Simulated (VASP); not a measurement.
# Ni (Fm-3m) in VASP: notebook

Runs on Ni. Level: LDA. Tasks: single point.

Everything below comes from runs of VASP 6.6.1. Logs are shortened: lines on timing, memory, paths and dates and some standing lists are left out, and cuts for length are marked.

## (1) The cell of the first run

It takes space group Fm-3m (No. 225, cubic). Conventional cell: a = 3.402 Å, b = 3.402 Å, c = 3.402 Å, α = 90.00°, β = 90.00°, γ = 90.00°. Ni (site symmetry m-3m) has 12 Ni at 2.41 Å within 3.2 Å.

## (2) Single point, LDA, collinear spin, ferromagnetic start (9.84 Å³/atom)

The input, INCAR:

```
PREC = Accurate ; ENCUT = 690
EDIFF = 1E-6 ; ISMEAR = 0
SIGMA = 0.05 ; LREAL = F
LASPH = T ; NELM = 200
ALGO = Normal ; ISIF = 2
LWAVE = F ; LCHARG = F
ISPIN = 2 ; MAGMOM = 0.72
LORBIT = 11 ; LMAXMIX = 4
NBANDS = 19 ; GGA_COMPAT = F
```

The input, KPOINTS:

```
Automatic mesh
0
Gamma
  22 22 22
```

The input, POSCAR:

```
Ni
1.0
    0.0000000000      1.7008304603      1.7008304603
    1.7008304603      0.0000000000      1.7008304603
    1.7008304603      1.7008304603      0.0000000000
Ni
1
Direct
    0.0000000000      0.0000000000      0.0000000000
```

Potentials or basis: VASP PAW LDA potentials, release 64 (Ni_sv_GW).

On the command line:

```bash
cat potpaw_LDA.64/Ni_sv_GW/POTCAR > POTCAR
mpirun -np 1 vasp_std > vasp.out
```

OUTCAR:

```text
PREC = Accurate
   ENCUT = 690
   EDIFF = 1E-6
   ISMEAR = 0
   LREAL = F
   LASPH = T
   NELM = 200
   ISIF = 2
   ISPIN = 2
   LORBIT = 11

 ion  position               nearest neighbor table
   1  0.000  0.000  0.000-

  LATTYP: Found a face centered cubic cell.
 ALAT       =     3.4016609206

  Lattice vectors:

 A1 = (   0.0000000000,   1.7008304603,   1.7008304603)
 A2 = (   1.7008304603,   0.0000000000,   1.7008304603)
 A3 = (   1.7008304603,   1.7008304603,   0.0000000000)

Analysis of symmetry for initial positions (statically):
=====================================================================
 Subroutine PRICEL returns:
 Original cell was already a primitive cell.

 Routine SETGRP: Setting up the symmetry group for a
 face centered cubic supercell.

 Subroutine GETGRP returns: Found 48 space group operations
 (whereof 48 operations were pure point group operations)
 out of a pool of 48 trial point group operations.

The static configuration has the point symmetry O_h .

Analysis of symmetry for dynamics (positions and initial velocities):
=====================================================================
 Subroutine PRICEL returns:
 Original cell was already a primitive cell.

 Routine SETGRP: Setting up the symmetry group for a
 face centered cubic supercell.

 Subroutine GETGRP returns: Found 48 space group operations
 (whereof 48 operations were pure point group operations)
 out of a pool of 48 trial point group operations.

The dynamic configuration has the point symmetry O_h .

Analysis of structural, dynamic, and magnetic symmetry:
=====================================================================
 Subroutine PRICEL returns:
 Original cell was already a primitive cell.

 Routine SETGRP: Setting up the symmetry group for a
 face centered cubic supercell.

 Subroutine GETGRP returns: Found 48 space group operations
 (whereof 48 operations were pure point group operations)
 out of a pool of 48 trial point group operations.

The overall configuration has the point symmetry O_h .

 Subroutine INISYM returns: Found 48 space group operations
 (whereof 48 operations are pure point group operations),
 and found     1 'primitive' translations

----------------------------------------------------------------------------------------

                                     Primitive cell

  volume of cell :       9.8404

  direct lattice vectors                    reciprocal lattice vectors
     0.000000000  1.700830460  1.700830460    -0.293974039  0.293974039  0.293974039
     1.700830460  0.000000000  1.700830460     0.293974039 -0.293974039  0.293974039
     1.700830460  1.700830460  0.000000000     0.293974039  0.293974039 -0.293974039

  length of vectors
     2.405337504  2.405337504  2.405337504     0.509177972  0.509177972  0.509177972

  position of ions in fractional coordinates (direct lattice)
     0.000000000  0.000000000  0.000000000

  ion indices of the primitive-cell ions
   primitive index   ion index
                 1           1

----------------------------------------------------------------------------------------

 KPOINTS: Automatic mesh

Automatic generation of k-mesh.
 Grid dimensions read from file:
 generate k-points for:   22   22   22

 Generating k-lattice:

  Cartesian coordinates                     Fractional coordinates (reciprocal lattice)
    -0.013362456  0.013362456  0.013362456     0.045454545  0.000000000  0.000000000
     0.013362456 -0.013362456  0.013362456     0.000000000  0.045454545  0.000000000
     0.013362456  0.013362456 -0.013362456     0.000000000  0.000000000  0.045454545

  Length of vectors
     0.023144453  0.023144453  0.023144453

  Shift w.r.t. Gamma in fractional coordinates (k-lattice)
     0.000000000  0.000000000  0.000000000

 Subroutine IBZKPT returns following result:
 ===========================================

 Found    328 irreducible k-points:

 Following reciprocal coordinates:
            Coordinates               Weight
  0.000000  0.000000  0.000000      1.000000
  0.045455  0.000000  0.000000      8.000000
  0.090909  0.000000  0.000000      8.000000
  0.136364  0.000000  0.000000      8.000000
  0.181818  0.000000  0.000000      8.000000
  0.227273  0.000000  0.000000      8.000000
[... 16 lines left out ...]
  0.500000  0.045455  0.000000     24.000000
 -0.454545  0.045455  0.000000     24.000000
 [... further k-points ...]
   k-points           NKPTS =    328   k-points in BZ     NKDIM =    328   number of bands    NBANDS=     19
   number of dos      NEDOS =    301   number of ions     NIONS =      1
   total plane-waves  NPLWV =  13824
   dimension x,y,z NGX =    24 NGY =   24 NGZ =   24
   dimension x,y,z NGXF=    48 NGYF=   48 NGZF=   48
   ions per type =               1
   NGX,Y,Z   is equivalent  to a cutoff of  16.59, 16.59, 16.59 a.u.
   NGXF,Y,Z  is equivalent  to a cutoff of  33.18, 33.18, 33.18 a.u.
 SYSTEM =  unknown system
   PREC   = accura    normal or accurate (medium, high low for compatibility)
   ISTART =      0    job   : 0-new  1-cont  2-samecut
   ICHARG =      2    charge: 1-file 2-atom 10-const
   ISPIN  =      2    spin polarized calculation?
   LNONCOLLINEAR =      F non collinear calculations
   LSORBIT =      F    spin-orbit coupling
   LASPH  =      T    aspherical Exc in radial PAW
   ENCUT  =  690.0 eV  50.71 Ry    7.12 a.u.   5.15  5.15  5.15*2*pi/ulx,y,z
   NELM   =    200;   NELMIN=  2; NELMDL= -5     # of ELM steps
   EDIFF  = 0.1E-05   stopping-criterion for ELM
   LREAL  =      F    real-space projection
   EDIFFG = 0.1E-04   stopping-criterion for IOM
   NSW    =      0    number of steps for IOM
   IBRION =     -1    ionic relax: 0-MD 1-quasi-New 2-CG
   NFREE  =      0    steps in history (QN), initial steepest desc. (CG)
   ISIF   =      2    stress and relaxation
   ISYM   =      2    0-nonsym 1-usesym 2-fastsym
   POTIM  = 0.5000    time-step for ionic-motion
   TEBEG  =    0.0;   TEEND  =   0.0 temperature during run
   PSTRESS=    0.0 pullay stress
   NELECT =      18.0000    total number of electrons
   NUPDOWN=      -1.0000    fix difference up-down
   EMIN   =  10.00;   EMAX   =-10.00  energy-range for DOS
   EFERMI =   0.00;   METHOD = LEGACY
   ISMEAR =     0;   SIGMA  =   0.05  broadening in eV -4-tet -1-fermi 0-gaus
   EFERMI_NEDOS =   21; number of points for ismear=-14 and -15
   IALGO  =     38    algorithm
   IMIX   =      4    mixing-type and parameters
     AMIX     =   0.40;   BMIX     =  1.00
     AMIX_MAG =   1.60;   BMIX_MAG =  1.00
  volume/ion in A,a.u.               =       9.84        66.41
  Fermi-wavevector in a.u.,A,eV,Ry     =   2.002141  3.783498 54.539882  4.008568
  Thomas-Fermi vector in A             =   3.017180
   LORBIT       =     11    0 simple, 1 ext, 2 COOP (PROOUT), +10 PAW based schemes
   GGA     = CA    functional components
   LHFCALC =     F    Hartree Fock is set to
   AEXX    =    0.0000 exact exchange contribution
   IVDW    =     0    specifies the selected vdW correction
   LEPSILON=     F    determine dielectric tensor
   LRPA    =     F    only Hartree local field effects (RPA)
 spin polarized calculation
 Gauss-broadening in eV      SIGMA  =   0.05
  energy-cutoff  :      690.00
  volume of cell :        9.84
 maximum number of plane-waves:       419
 NGX is ok and might be reduce to    24

 number of electron      18.0000007 magnetization       0.5770173

 Free energy of the ion-electron system (eV)
  ---------------------------------------------------
  ext. energy  EPLUGINS =         0.00000000
  ---------------------------------------------------
  free energy    TOTEN  =        -7.45179205 eV

  energy without entropy =       -7.44939479  energy(sigma->0) =       -7.45059342

 E-fermi :   8.7625     XC(G=0): -14.9932

 val. band max:        8.7605395242   @ k =   0.4091   0.1364   0.0000
 cond. band min:       8.7643773701   @ k =   0.4091   0.3182   0.0909
 fundamental gap:      0.0038378459
 Fermi energy:         8.7625076383

 spin component 1

 k-point     1 :       0.0000    0.0000    0.0000
  band No.  band energies     occupation
      1     -93.8991      1.00000
      2     -54.7003      1.00000
      3     -54.7003      1.00000
      4     -54.7003      1.00000
      5      -1.0517      1.00000
      6       6.1130      1.00000
[... 11 lines left out ...]
     18      44.1638      0.00000
     19      51.4919      0.00000

 k-point     2 :       0.0455    0.0000    0.0000
  band No.  band energies     occupation
      1     -93.8979      1.00000
      2     -54.7070      1.00000
      3     -54.7013      1.00000
      4     -54.7013      1.00000
      5      -0.9642      1.00000
      6       6.0872      1.00000
[... 476 lines left out ...]
 k-point    24 :      -0.4545    0.0455    0.0000
  band No.  band energies     occupation
      1     -93.8428      1.00000
      2     -55.0223      1.00000
      3     -54.7512      1.00000
      4     -54.7464      1.00000
      5       3.3598      1.00000
      6       6.0670      1.00000
[... 11 lines left out ...]
     18      56.3936      0.00000
     19      57.5761      0.00000

 [... further k-points ...]

 spin component 2

 k-point     1 :       0.0000    0.0000    0.0000
  band No.  band energies     occupation
      1     -93.1921      1.00000
      2     -54.0130      1.00000
      3     -54.0130      1.00000
      4     -54.0130      1.00000
      5      -1.0110      1.00000
      6       6.7107      1.00000
[... 11 lines left out ...]
     18      44.1259      0.00000
     19      51.6626      0.00000

 k-point     2 :       0.0455    0.0000    0.0000
  band No.  band energies     occupation
      1     -93.1909      1.00000
      2     -54.0199      1.00000
      3     -54.0140      1.00000
      4     -54.0140      1.00000
      5      -0.9233      1.00000
      6       6.6826      1.00000
[... 476 lines left out ...]
 k-point    24 :      -0.4545    0.0455    0.0000
  band No.  band energies     occupation
      1     -93.1344      1.00000
      2     -54.3441      1.00000
      3     -54.0652      1.00000
      4     -54.0602      1.00000
      5       3.7186      1.00000
      6       6.5931      1.00000
[... 11 lines left out ...]
     18      56.5135      0.00000
     19      57.6614      0.00000

 [... further k-points ...]

------------------------ aborting loop because EDIFF is reached ----------------------------------------

  FORCE on cell =-STRESS in cart. coord.  units (eV):
  Direction    XX          YY          ZZ          XY          YZ          ZX
  --------------------------------------------------------------------------------------
  -------------------------------------------------------------------------------------
  Total        0.2754594      0.2754594      0.2754594      0.0000000      0.0000000      0.0000000
  in kB       44.8492471     44.8492471     44.8492471      0.0000000      0.0000000      0.0000000
  external PRESSURE =      44.8492471 kB  Pullay stress =       0.0000000 kB

 VOLUME and BASIS-vectors are now :
 -----------------------------------------------------------------------------
  energy-cutoff  :      690.00
  volume of cell :        9.84
      direct lattice vectors                 reciprocal lattice vectors
     0.000000000  1.700830460  1.700830460    -0.293974039  0.293974039  0.293974039
     1.700830460  0.000000000  1.700830460     0.293974039 -0.293974039  0.293974039
     1.700830460  1.700830460  0.000000000     0.293974039  0.293974039 -0.293974039

 POSITION                                       TOTAL-FORCE (eV/Angst)
 -----------------------------------------------------------------------------------
      0.00000      0.00000      0.00000         0.000000      0.000000      0.000000
 -----------------------------------------------------------------------------------
    total drift:                               -0.000000      0.000000     -0.000000

  FREE ENERGIE OF THE ION-ELECTRON SYSTEM (eV)
  ---------------------------------------------------
  free  energy   TOTEN  =        -7.4517920547 eV

  energy  without entropy=       -7.4493947929  energy(sigma->0) =       -7.45059342

 total charge

# of ion       s       p       d       f       tot
--------------------------------------------------
    1        2.261   6.352   7.835   0.007  16.455

 magnetization (x)

# of ion       s       p       d       f       tot
--------------------------------------------------
    1       -0.001  -0.012   0.614  -0.000   0.601
```

Wall time 2.5 min (1 thread of Intel Xeon Platinum 8259CL at 2.50GHz (Skylake/Cascade Lake), shared host); peak memory 0.28 GiB.

Results:

- Free energy: -7.4518 eV
- Pressure: 4.5 GPa
- Net moment: 0.58 μB per cell
- Site moments: Ni +0.60 μB
- Valence electrons inside the program's atomic spheres: Ni 16.45

Levels at points of the mesh, in eV from the Fermi level:
Spin up:
| k point | band 5 | band 6 | band 7 | band 8 | band 9 | band 10 | band 11 | band 12 | band 13 | band 14 |
| --- | --- | --- | --- | --- | --- | --- | --- | --- | --- | --- |
| (0.00, 0.00, 0.00) | -9.81 | -2.65 | -2.65 | -2.65 | -1.30 | -1.30 | 24.34 | 28.99 | 28.99 | 28.99 |
| (0.50, 0.00, 0.00) | -5.44 | -2.66 | -2.66 | -0.54 | -0.48 | -0.48 | 6.42 | 22.86 | 26.22 | 26.22 |
| (0.50, 0.50, 0.00) | -5.31 | -4.75 | -0.46 | -0.30 | -0.30 | 2.43 | 10.15 | 15.62 | 15.62 | 20.88 |
Spin down:
```
           k point  band 6  band 7  band 8  band 9  band 10  band 11  band 12  band 13
(0.00, 0.00, 0.00)   -2.05   -2.05   -2.05   -0.75    -0.75    24.32    29.03    29.03
(0.50, 0.00, 0.00)   -2.13   -2.13   -0.50    0.15     0.15     6.81    22.83    26.33
(0.50, 0.50, 0.00)   -4.25    0.12    0.39    0.39     2.48    10.43    15.69    15.69
```

Caveat: the cell stands under pressure.

## (3) Single point, LDA, collinear spin, ferromagnetic start

The input, INCAR:

```
ALGO = Normal
EDIFF = 1E-7
ENCUT = 520
GGA = CA
ISIF = 2
ISMEAR = 0
ISPIN = 2
LASPH = T
LCHARG = T
LELF = T
LMAXMIX = 4
LORBIT = 11
LREAL = F
LVHAR = T
LWAVE = F
MAGMOM = 0.8 0.8
NBANDS = 21
NELM = 150
PREC = Accurate
SIGMA = 0.05
```

The input, KPOINTS:

```
k-points
0
Gamma
  14 14 10
```

The input, POSCAR:

```
Ni
1.0
    0.0000000000      1.7123229066     -1.7123229066
    0.0000000000      1.7123229066      1.7123229066
    3.4246458132      0.0000000000      0.0000000000
Ni
2
Direct
    0.0000000000      0.0000000000      0.0000000000
    0.5000000000      0.5000000000      0.5000000000
```

Potentials or basis: VASP PAW LDA potentials, release 64 (Ni).

On the command line:

```bash
cat potpaw_LDA.64/Ni/POTCAR > POTCAR
mpirun -np 1 vasp_std > vasp.out
```

It took 69 s on 1 thread of Intel Xeon 6975P-C (Granite Rapids), shared host; peak memory 0.22 GiB.

Results (log left out):

* Free energy: -13.1607 eV
* Pressure: -0.6 GPa
* Net moment: 1.14 μB per cell
* Site moments: Ni +0.57 μB
* Valence electrons inside the program's atomic spheres: Ni 9.47

Stress tensor (GPa, compression positive):
```
-0.40  0.00  0.00
 0.00 -0.65  0.00
 0.00  0.00 -0.65
```

Levels at points of the mesh, in eV from the Fermi level:
Spin up:
```
           k point  band 8  band 9  band 10  band 11  band 12  band 13
(0.00, 0.00, 0.00)   -1.26   -0.45    -0.31    -0.31     2.50    10.02
(0.50, 0.00, 0.00)   -1.77   -1.37    -1.37     1.22     1.22    12.25
(0.50, 0.50, 0.00)   -0.31   -0.30    -0.30     2.50     2.50    10.02
(0.00, 0.00, 0.50)   -1.60   -1.60    -1.60    -0.86    -0.86    20.29
(0.50, 0.00, 0.50)   -0.48   -0.48    -0.48    -0.41    -0.41     6.32
(0.50, 0.50, 0.50)   -1.35   -0.30    -0.30     8.23     8.23     8.23
```
Spin down:
| k point | band 6 | band 7 | band 8 | band 9 | band 10 | band 11 | band 12 | band 13 | band 14 | band 15 |
| --- | --- | --- | --- | --- | --- | --- | --- | --- | --- | --- |
| (0.00, 0.00, 0.00) | -1.97 | -0.73 | -0.73 | 0.11 | 0.37 | 0.37 | 2.55 | 10.29 | 15.60 | 15.60 |
| (0.50, 0.00, 0.00) | -2.52 | -1.26 | -1.26 | -0.73 | -0.73 | 1.70 | 1.70 | 12.47 | 12.47 | 13.89 |
| (0.50, 0.50, 0.00) | 0.11 | 0.36 | 0.36 | 0.37 | 0.37 | 2.55 | 2.55 | 10.29 | 10.29 | 15.60 |
| (0.00, 0.00, 0.50) | -1.51 | -0.99 | -0.99 | -0.99 | -0.99 | -0.32 | -0.32 | 20.41 | 20.41 | 20.41 |
| (0.50, 0.00, 0.50) | -2.04 | -0.38 | -0.38 | 0.14 | 0.14 | 0.14 | 0.14 | 6.69 | 6.69 | 22.91 |
| (0.50, 0.50, 0.50) | -2.81 | -0.84 | -0.84 | 0.36 | 0.36 | 8.44 | 8.44 | 8.44 | 8.44 | 10.83 |

## (4) Single point, LDA, collinear spin, antiferromagnetic start

The input, INCAR:

```
SYSTEM = Ni
PREC     = Accurate       ! precision mode
ENCUT    = 520            ! plane-wave cutoff, eV
EDIFF    = 1E-6           ! SCF threshold, eV
ISMEAR   = 0              ! smearing method
SIGMA    = 0.05           ! smearing width, eV
LREAL    = .FALSE.        ! projectors in reciprocal space
LASPH    = .TRUE.         ! aspherical terms in the spheres
NELM     = 150            ! most SCF steps
ALGO     = Normal         ! electronic algorithm
ISIF     = 2              ! what is computed and relaxed
LWAVE    = .FALSE.        ! write WAVECAR
LCHARG   = .TRUE.         ! write CHGCAR
ISPIN    = 2              ! spin polarisation
MAGMOM   = 0.8 -0.8       ! initial moments
LORBIT   = 11             ! projections on sites
LMAXMIX  = 4              ! l up to which the mixer works
GGA      = CA             ! functional
LELF     = .TRUE.         ! ELF
LVHAR    = .TRUE.       
NBANDS   = 21             ! bands
```

The input, KPOINTS:

```
Automatic mesh
0
G
  14 14 10
  0 0 0
```

POSCAR is that of step 3.

On the command line:

```bash
cat potpaw_LDA.64/Ni/POTCAR > POTCAR
mpirun -np 1 vasp_std > vasp.out
```

It took 70 s on 1 thread of Intel Xeon 6975P-C (Granite Rapids), shared host; peak memory 0.22 GiB.

It converged, with:

- Free energy: -13.0859 eV
- Pressure: -1.6 GPa
- Band gap on the k mesh: zero (filled and empty bands overlap)
- Net moment: 0.00 μB per cell
- Valence electrons inside the program's atomic spheres: Ni 9.47

Stress tensor (GPa, compression positive):
```
-1.82  0.00  0.00
 0.00 -1.46  0.00
 0.00  0.00 -1.46
```

Levels at points of the mesh, in eV from the Fermi level:
Spin up:
```tsv
k point	band 6	band 7	band 8	band 9	band 10	band 11	band 12	band 13	band 14	band 15
(0.00, 0.00, 0.00)	-2.09	-0.82	-0.82	0.01	0.20	0.20	2.69	10.33	15.73	15.73
(0.50, 0.00, 0.00)	-2.57	-1.34	-1.34	-0.88	-0.88	1.63	1.63	12.53	12.53	13.98
(0.50, 0.50, 0.00)	0.01	0.20	0.20	0.20	0.20	2.69	2.69	10.33	10.33	15.73
(0.00, 0.00, 0.50)	-1.55	-1.13	-1.13	-1.12	-1.12	-0.41	-0.41	20.51	20.51	20.51
(0.50, 0.00, 0.50)	-2.13	-0.23	-0.23	0.00	0.00	0.01	0.01	6.67	6.67	23.08
(0.50, 0.50, 0.50)	-2.88	-0.91	-0.91	0.20	0.20	8.50	8.50	8.50	8.50	10.89
```
Spin down:
```csv
k point,band 6,band 7,band 8,band 9,band 10,band 11,band 12,band 13,band 14,band 15
"(0.00, 0.00, 0.00)",-2.09,-0.82,-0.82,0.01,0.20,0.20,2.69,10.33,15.73,15.73
"(0.50, 0.00, 0.00)",-2.57,-1.34,-1.34,-0.88,-0.88,1.63,1.63,12.53,12.53,13.98
"(0.50, 0.50, 0.00)",0.01,0.20,0.20,0.20,0.20,2.69,2.69,10.33,10.33,15.73
"(0.00, 0.00, 0.50)",-1.55,-1.13,-1.13,-1.12,-1.12,-0.41,-0.41,20.51,20.51,20.51
"(0.50, 0.00, 0.50)",-2.13,-0.23,-0.23,0.00,0.00,0.01,0.01,6.67,6.67,23.08
"(0.50, 0.50, 0.50)",-2.88,-0.91,-0.91,0.20,0.20,8.50,8.50,8.50,8.50,10.89
```

Caveat: the moments typed at the start vanished in this run.

## (5) Overview

```csv
potentials or basis,spin,cell,k mesh,cutoff (eV),gap on the mesh (eV),pressure (GPa),moment (μB)
"VASP PAW LDA potentials, release 64 (Ni_sv_GW)","collinear, ferromagnetic start","a = 2.405 Å, angles 60.0°, 1 atom, atomic positions A",22 × 22 × 22,690,none,4.5,0.58
"VASP PAW LDA potentials, release 64 (Ni)","collinear, ferromagnetic start","a = 2.422, b = 2.422, c = 3.425 Å, 2 atoms, atomic positions B",14 × 14 × 10,520,none,-0.6,1.14
"VASP PAW LDA potentials, release 64 (Ni)","collinear, antiferromagnetic start","a = 2.422, b = 2.422, c = 3.425 Å, 2 atoms, atomic positions B",14 × 14 × 10,520,none,-1.6,0.00
```

Alike in all rows: task single point; level LDA; smearing gaussian 0.05 eV.

Caveats: the cell stands under pressure (at least some runs); the moments typed at the start vanished in this run (at least some runs).

Absolute energies hang on the potentials; compare differences alone.
